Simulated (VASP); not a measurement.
# CaHg in VASP: single point with LDA

Aim: the single point of CaHg with LDA.

Program: VASP 6.6.1. These are calculated values, not measurements. Logs are shortened: lines on timing, memory, paths and dates and some standing lists are left out, and cuts for length are marked.

**1. The cell of the first run**

The cell holds a slab with vacuum, 6 atoms: a = 5.310 Å, b = 5.310 Å, c = 19.419 Å, α = 90.00°, β = 90.00°, γ = 60.00°.

**2. Single point, LDA**

File INCAR:

```
SYSTEM = CaHg
PREC     = Accurate       ! precision mode
ENCUT    = 400            ! plane-wave cutoff, eV
EDIFF    = 1E-6           ! SCF threshold, eV
ISMEAR   = -1             ! smearing method
SIGMA    = 0.1            ! smearing width, eV
LREAL    = .False.        ! projectors in reciprocal space
LASPH    = .True.         ! aspherical terms in the spheres
NELM     = 120            ! most SCF steps
ALGO     = Normal         ! electronic algorithm
ISIF     = 2              ! what is computed and relaxed
LWAVE    = .False.        ! write WAVECAR
LCHARG   = .False.        ! write CHGCAR
LDIPOL   = .True.       
IDIPOL   = 3            
DIPOL    = 0.5 0.5 0.500
NBANDS   = 42             ! bands
GGA_COMPAT= .False.      
NELMDL   = -8
```

File KPOINTS:

```
regular mesh
0
Gamma
  4 4 1
  0 0 0
```

File POSCAR:

```
CaHg
1.0
    5.3098840230      0.0000000000      0.0000000000
    2.6549420115      4.5984944551      0.0000000000
    0.0000000000      0.0000000000     19.4193776874
Ca Hg
3 3
Direct
    0.0000000000      0.0000000000      0.3604646922
    0.6666666667      0.6666666667      0.4720929384
    0.3333333333      0.3333333333      0.5837211847
    0.3333333333      0.3333333333      0.4162788153
    1.0000000000      1.0000000000      0.5279070616
    0.6666666667      0.6666666667      0.6395353078
```

Potentials or basis: VASP PAW LDA potentials, release 64 (Ca_sv, Hg).

Run with:

```console
$ cat potpaw_LDA.64/Ca_sv/POTCAR potpaw_LDA.64/Hg/POTCAR > POTCAR
$ mpirun -np 1 vasp_std > vasp.out
```

OUTCAR:

```text
SYSTEM = CaHg
   PREC = Accurate
   ENCUT = 400
   EDIFF = 1E-6
   ISMEAR = -1
   LREAL = .False.
   LASPH = .True.
   NELM = 120
   ISIF = 2
   NELMDL = -8

 ion  position               nearest neighbor table
   1  0.000  0.000  0.360-   4 3.25   5 3.25   4 3.25   4 3.25
   2  0.667  0.667  0.472-   4 3.25   4 3.25   6 3.25   5 3.25   4 3.25   5 3.25   5 3.25
   3  0.333  0.333  0.584-   6 3.25   5 3.25   6 3.25   4 3.25   5 3.25   5 3.25   6 3.25
   4  0.333  0.333  0.416-   1 3.25   2 3.25   2 3.25   3 3.25   1 3.25   1 3.25   2 3.25   5 3.75
                             5 3.75   5 3.75
   5  0.000  0.000  0.528-   3 3.25   1 3.25   3 3.25   3 3.25   2 3.25   2 3.25   2 3.25   6 3.75
                             6 3.75   6 3.75   4 3.75   4 3.75   4 3.75
   6  0.667  0.667  0.640-   3 3.25   3 3.25   2 3.25   3 3.25   5 3.75   5 3.75   5 3.75

  LATTYP: Found a hexagonal cell.
 ALAT       =     5.3098840230
 C/A-ratio  =     3.6572131525

  Lattice vectors:

 A1 = (  -2.6549420115,  -4.5984944551,   0.0000000000)
 A2 = (   5.3098840230,   0.0000000000,   0.0000000000)
 A3 = (   0.0000000000,   0.0000000000,  19.4193776874)

Analysis of symmetry for initial positions (statically):
=====================================================================
 Subroutine PRICEL returns:
 Original cell was already a primitive cell.

 Routine SETGRP: Setting up the symmetry group for a
 hexagonal supercell.

 Subroutine GETGRP returns: Found  6 space group operations
 (whereof  6 operations were pure point group operations)
 out of a pool of 24 trial point group operations.

The static configuration has the point symmetry C_3v.

Analysis of symmetry for dynamics (positions and initial velocities):
=====================================================================
 Subroutine PRICEL returns:
 Original cell was already a primitive cell.

 Routine SETGRP: Setting up the symmetry group for a
 hexagonal supercell.

 Subroutine GETGRP returns: Found  6 space group operations
 (whereof  6 operations were pure point group operations)
 out of a pool of 24 trial point group operations.

The dynamic configuration has the point symmetry C_3v.

 Subroutine INISYM returns: Found  6 space group operations
 (whereof  6 operations are pure point group operations),
 and found     1 'primitive' translations

----------------------------------------------------------------------------------------

                                     Primitive cell

  volume of cell :     474.1721

  direct lattice vectors                    reciprocal lattice vectors
[... 87 lines left out ...]
   EMIN   =  10.00;   EMAX   =-10.00  energy-range for DOS
   EFERMI =   0.00;   METHOD = LEGACY
   ISMEAR =    -1;   SIGMA  =   0.10  broadening in eV -4-tet -1-fermi 0-gaus
   EFERMI_NEDOS =   21; number of points for ismear=-14 and -15
   IALGO  =     38    algorithm
   IMIX   =      4    mixing-type and parameters
     AMIX     =   0.40;   BMIX     =  1.00
     AMIX_MAG =   1.60;   BMIX_MAG =  1.00
  volume/ion in A,a.u.               =      79.03       533.31
  Fermi-wavevector in a.u.,A,eV,Ry     =   0.848420  1.603281  9.793694  0.719816
  Thomas-Fermi vector in A             =   1.964081
   LORBIT       =      0    0 simple, 1 ext, 2 COOP (PROOUT), +10 PAW based schemes
   GGA     = CA    functional components
   LHFCALC =     F    Hartree Fock is set to
   AEXX    =    0.0000 exact exchange contribution
   IVDW    =     0    specifies the selected vdW correction
   LEPSILON=     F    determine dielectric tensor
   LRPA    =     F    only Hartree local field effects (RPA)
 non-spin polarized calculation
  energy-cutoff  :      400.00
  volume of cell :      474.17
 maximum number of plane-waves:      8643
 NGX is ok and might be reduce to    36
   NGX = 17   NGY = 17   NGZ = 63

 dipolmoment           0.000000      0.000000     -0.039448 electrons x Angstroem

 number of electron      66.0000013 magnetization

 dipolmoment           0.000000      0.000000      0.111450 electrons x Angstroem

 Free energy of the ion-electron system (eV)
  ---------------------------------------------------
  ext. energy  EPLUGINS =         0.00000000
  ---------------------------------------------------
  free energy    TOTEN  =       -10.71276098 eV

  energy without entropy =      -10.53702928  energy(sigma->0) =      -10.62489513

 E-fermi :  -1.0333     XC(G=0):  -4.4446

 val. band max:       -1.0745437555   @ k =   0.5000   0.0000   0.0000
 cond. band min:      -0.9457225086   @ k =   0.5000   0.0000   0.0000
 fundamental gap:      0.1288212468
 Fermi energy:        -1.0332671330

 k-point     1 :       0.0000    0.0000    0.0000
  band No.  band energies     occupation
      1     -42.9727      2.00000
      2     -42.3899      2.00000
      3     -41.9565      2.00000
      4     -24.3039      2.00000
      5     -24.2257      2.00000
      6     -24.2257      2.00000
[... 169 lines left out ...]
     41       1.0394      0.00000
     42       1.3105      0.00000

------------------------ aborting loop because EDIFF is reached ----------------------------------------

 vacuum level on the upper side and lower side of the slab       (xc-potential included)         0.256        -0.607

  FORCE on cell =-STRESS in cart. coord.  units (eV):
  Direction    XX          YY          ZZ          XY          YZ          ZX
  --------------------------------------------------------------------------------------
  -------------------------------------------------------------------------------------
  Total       -4.5721464     -4.5721464     -3.5349243     -0.0000000      0.0000000      0.0000000
  in kB      -15.4487981    -15.4487981    -11.9441346     -0.0000000      0.0000000      0.0000000
  external PRESSURE =     -14.2805769 kB  Pullay stress =       0.0000000 kB

 VOLUME and BASIS-vectors are now :
 -----------------------------------------------------------------------------
  energy-cutoff  :      400.00
  volume of cell :      474.17
      direct lattice vectors                 reciprocal lattice vectors
     5.309884023  0.000000000  0.000000000     0.188328030 -0.108731239  0.000000000
     2.654942012  4.598494455  0.000000000     0.000000000  0.217462478  0.000000000
     0.000000000  0.000000000 19.419377687     0.000000000  0.000000000  0.051494956

 POSITION                                       TOTAL-FORCE (eV/Angst)
 -----------------------------------------------------------------------------------
      0.00000      0.00000      7.00000        -0.000000      0.000000      0.447511
      5.30988      3.06566      9.16775         0.000000      0.000000      0.148949
      2.65494      1.53283     11.33550        -0.000000      0.000000     -0.056944
      2.65494      1.53283      8.08388        -0.000000     -0.000000      0.127675
      0.00000      0.00000     10.25163        -0.000000      0.000000      0.025982
      5.30988      3.06566     12.41938         0.000000     -0.000000     -0.693174
 -----------------------------------------------------------------------------------
    total drift:                               -0.000000     -0.000000      0.000326

  FREE ENERGIE OF THE ION-ELECTRON SYSTEM (eV)
  ---------------------------------------------------
  free  energy   TOTEN  =       -10.7127609763 eV

  energy  without entropy=      -10.5370292786  energy(sigma->0) =      -10.62489513

 vacuum level on the upper side and lower side of the slab         2.481         1.591
```

stdout:

```text
POSCAR found type information on POSCAR CaHg
 POSCAR found :  2 types and       6 ions
 scaLAPACK will be used
 LDA part: xc-table for (Slater(with rela. corr.)+CA(PZ))
 , standard interpolation
 POSCAR, INCAR and KPOINTS ok, starting setup
 FFT: planning ... GRIDC
 FFT: planning ... GRID_SOFT
 FFT: planning ... GRID
 WAVECAR not read
 entering main loop
```

It took 2 min on 1 thread of Intel Xeon 8481C, shared host; peak memory 0.33 GiB.

What came out:

* Free energy: -10.7128 eV
* Largest force: 0.693 eV/Å

Forces in eV/Å, atoms in the order of the input:
```
Ca   0.000  0.000  0.448
Ca   0.000  0.000  0.149
Ca   0.000  0.000 -0.057
Hg   0.000  0.000  0.128
Hg   0.000  0.000  0.026
Hg   0.000  0.000 -0.693
```

Levels at points of the mesh, in eV from the Fermi level:
```tsv
k point	band 29	band 30	band 31	band 32	band 33	band 34	band 35	band 36	band 37	band 38
(0.00, 0.00, 0.00)	-5.17	-3.17	-0.48	-0.27	-0.27	0.60	0.82	0.82	1.48	1.48
(0.50, 0.00, 0.00)	-4.93	-4.15	-1.87	-0.25	-0.04	0.09	0.56	0.93	1.41	1.63
```

Caveat: spin-orbit coupling is left out, which moves the levels of the heavy elements.
